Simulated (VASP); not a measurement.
Here is a VASP 6.6.1 calculation.

The input INCAR:

```
SYSTEM = Li2Pt
ALGO = Normal ; EDIFF = 1E-7
EDIFFG = -0.03 ; ENCUT = 750
GGA = CA ; GGA_COMPAT = .FALSE.
IBRION = 2 ; ISIF = 3
ISMEAR = 0 ; LASPH = .TRUE.
LCHARG = .FALSE. ; LREAL = .FALSE.
LWAVE = .FALSE. ; NELM = 120
NELMIN = 4 ; NSW = 80
PREC = Accurate ; SIGMA = 0.1
```

Contents of KPOINTS:

```
k-points
0
G
  8 8 7
  0 0 0
```

POSCAR

```
Li2Pt
1.0
    3.4900000000      0.0000000000      0.0000000000
   -1.7450000000      3.0224286592      0.0000000000
    0.0000000000      0.0000000000      3.8390000000
Pt Li
1 2
Direct
    0.0000000000      0.0000000000      0.0000000000
    0.3333333333      0.6666666667      0.5000000000
    0.6666666667      0.3333333333      0.5000000000
```

Potentials or basis: VASP PAW LDA potentials, release 64 (Pt, Li_sv).

Launch:

```bash
$ cat potpaw_LDA.64/Pt/POTCAR potpaw_LDA.64/Li_sv/POTCAR > POTCAR
$ mpirun -np 1 vasp_std > vasp.out
```

**Question.** Predict the relaxed cell.

**Answer.** a = 4.120 Å, b = 4.120 Å, c = 2.606 Å, α = 90.00°, β = 90.00°, γ = 120.00°.

**Question.** What does it give for the relaxed volume?

**Answer.** 12.77 Å³/atom.

**Question.** What does it give for the band gap on the k mesh?

**Answer.** Zero (bands 8 and 9 overlap by 1.05 eV).

**Question.** Predict the space group after relaxing (to 0.1 Å).

**Answer.** P6/mmm (No. 191).

Stress tensor (GPa, compression positive):
```
-0.22  0.00  0.00
 0.00 -0.22  0.00
 0.00  0.00  0.32
```

Caveat: a cell axis changed by over 15 % at a fixed basis, so the end point is rough; spin-orbit coupling is left out, which moves the levels of the heavy elements.

The LDA cell relaxation behind this (3 atoms in its input) needed 3 min of wall time on one MPI rank of Intel Xeon 8481C. The host was shared, so the time is rough.
